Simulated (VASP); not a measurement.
Input of a VASP 6.6.1 run:

POSCAR

```
AlN
1.0
    3.0886330000      0.0000000000      0.0000000000
    1.5443165000      2.6748346410      0.0000000000
    1.5443165000      0.8916115470      2.5218582842
Al N
1 1
Direct
    0.0000000000      0.0000000000      0.0000000000
    0.7500000000      0.7500000000      0.7500000000
```

Contents of INCAR.step1:

```
SYSTEM = AlN
ALGO     = Normal         ! electronic algorithm
EDIFF    = 1E-5           ! SCF threshold, eV
ENCUT    = 580            ! plane-wave cutoff, eV
GGA      = PE             ! functional
GGA_COMPAT= .FALSE.      
ISIF     = 2              ! what is computed and relaxed
ISMEAR   = 0              ! smearing method
LASPH    = .TRUE.         ! aspherical terms in the spheres
LREAL    = .FALSE.        ! projectors in reciprocal space
LWAVE    = .TRUE.         ! write WAVECAR
NBANDS   = 11             ! bands
NELM     = 120            ! most SCF steps
PREC     = Accurate       ! precision mode
SIGMA    = 0.01           ! smearing width, eV
```

Contents of INCAR.step2:

```
SYSTEM = AlN
AEXX     = 0.1            ! exact-exchange fraction
ALGO     = Normal         ! electronic algorithm
EDIFF    = 1E-6           ! SCF threshold, eV
ENCUT    = 580            ! plane-wave cutoff, eV
GGA_COMPAT= .FALSE.      
ISIF     = 2              ! what is computed and relaxed
ISMEAR   = 0              ! smearing method
ISTART   = 1            
LASPH    = .TRUE.         ! aspherical terms in the spheres
LCHARG   = .TRUE.         ! write CHGCAR
LELF     = .TRUE.         ! ELF
LHFCALC  = .TRUE.         ! exact exchange
LMIXTAU  = .TRUE.       
LREAL    = .FALSE.        ! projectors in reciprocal space
LVHAR    = .TRUE.       
LWAVE    = .FALSE.        ! write WAVECAR
METAGGA  = R2SCAN         ! meta-GGA
NBANDS   = 11             ! bands
NELM     = 120            ! most SCF steps
PREC     = Accurate       ! precision mode
PRECFOCK = Normal       
SIGMA    = 0.01           ! smearing width, eV
```

Contents of KPOINTS:

```
k-points
0
G
  4 4 4
  0 0 0
```

Potentials or basis: VASP PAW PBE potentials, release 64 (Al, N).

Launch:

```sh
$ cat potpaw_PBE.64/Al/POTCAR potpaw_PBE.64/N/POTCAR > POTCAR
$ cp INCAR.step1 INCAR
$ mpirun -np 1 vasp_std > vasp.out
$ cp INCAR.step2 INCAR
$ mpirun -np 1 vasp_std > vasp.out
```

Problem. Estimate the pressure.

Solution. -1.3 GPa.

Problem. Predict the band gap on the k mesh.

Solution. 4.64 eV (least direct gap 5.65 eV).

Caveat: the k points lie up to 0.62 Å⁻¹ apart; the PAW data sets were made with another functional, which shifts forces and pressure a little. A k mesh can miss the band edges.

Time and hardware: the r2SCANh single point behind this (2 atoms in its input) took 2.1 min of wall time on one MPI rank of Intel Xeon 8481C. The host was shared with other jobs, which can slow a run.
